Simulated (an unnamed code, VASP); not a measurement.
**Two plane-wave programs on GaSb**

The input POSCAR:

```
GaSb
1.0
   -2.7534340000      2.7534340000      1.5907070000
    2.7534340000     -2.7534340000      1.5907070000
    2.7534340000      2.7534340000     -1.5907070000
Sb Ga
1 1
Direct
    0.0000000000      0.0000000000      0.0000000000
    0.7500000000      0.2500000000      0.5000000000
```

INCAR.step1

```
SYSTEM = GaSb
ALGO = Normal
EDIFF = 1E-5
ENCUT = 520
GGA = PE
ISIF = 2
ISMEAR = -1
KPAR = 4
LASPH = .TRUE.
LREAL = .FALSE.
LWAVE = .TRUE.
NBANDS = 16
NELM = 60
PREC = Accurate
SIGMA = 0.05
```

INCAR.step2

```
SYSTEM = GaSb
ALGO = Normal
EDIFF = 1E-6
ENCUT = 520
GGA = PE
HFSCREEN = 0.2079
ISIF = 2
ISMEAR = -1
ISTART = 1
KPAR = 4
LASPH = .TRUE.
LCHARG = .TRUE.
LHFCALC = .TRUE.
LREAL = .FALSE.
LVHAR = .TRUE.
LWAVE = .FALSE.
NBANDS = 16
NELM = 60
PREC = Accurate
PRECFOCK = Normal
SIGMA = 0.05
```

The input KPOINTS:

```
k-points
0
G
  6 6 6
  0 0 0
```

input

```
crystal:
  lattice:
    - [-2.753434, 2.753434, 1.590707]
    - [2.753434, -2.753434, 1.590707]
    - [2.753434, 2.753434, -1.590707]
  atoms:
    - { symbol: Sb, position: [0.0, 0.0, 0.0] }
    - { symbol: Ga, position: [0.75, 0.25, 0.5] }
hamiltonian:
  xc: hse06
  pseudopotentials: { kind: paw }
kpoints:
  mp_grid: { grid: [6, 6, 6] }
scf:
  occupations: { method: fermi_dirac, width: 0.05 }
output:
  forces: true
  stress: true
  eigenvalues: true
  write_density: true
  write_potential: true
  elf: true
  volumetric_format: npy
```

Alike in both runs: task single point; functional HSE06; k mesh 6 × 6 × 6; occupations fermi-dirac, width 0.05 eV; no spin polarisation.

|  | VASP | unnamed code |
| --- | --- | --- |
| version | VASP 6.6.1 | unnamed code |
| potentials or method | VASP PAW PBE potentials, release 64 (Sb, Ga_d) | unnamed-code PAW |
| plane-wave cutoff (eV) | 520 | 420 |
| valence electrons in the cell | 18 | 28 |

|  | VASP | unnamed code | unnamed code less VASP |
| --- | --- | --- | --- |
| gap on the k mesh at the Fermi level (eV) | none | none | - |
| pressure (GPa) | -2.0 | -1.5 | +0.49 |
| traceless stress, the component that is largest in VASP (GPa) | -2.08 | -2.10 | -0.025 |

A gap of «none» marks a metal or a gap that the smearing closes. VASP's potentials hold 18 valence electrons a cell and the unnamed code's 28, so a difference there can come from the potentials and not from the codes.

The k mesh is coarse, so the values compare programs but aren't converged. Neither program's run includes spin-orbit coupling.

Run times:

|  | VASP | unnamed code |
| --- | --- | --- |
| wall time | not given | 19 s |
| run on | 4 cores (one MPI rank each) | 2 threads |
| processor | virtual AMD Turin | AMD EPYC 7R13 (Zen 3) |
| GPUs | none | 1 NVIDIA H100 GPU |
| launch command | `mpirun -np 4 vasp_std > vasp.out` | not recorded |

Each run was timed once on a shared host, so it is rough. A time includes anything else that the run computed. The unnamed code was a development build.
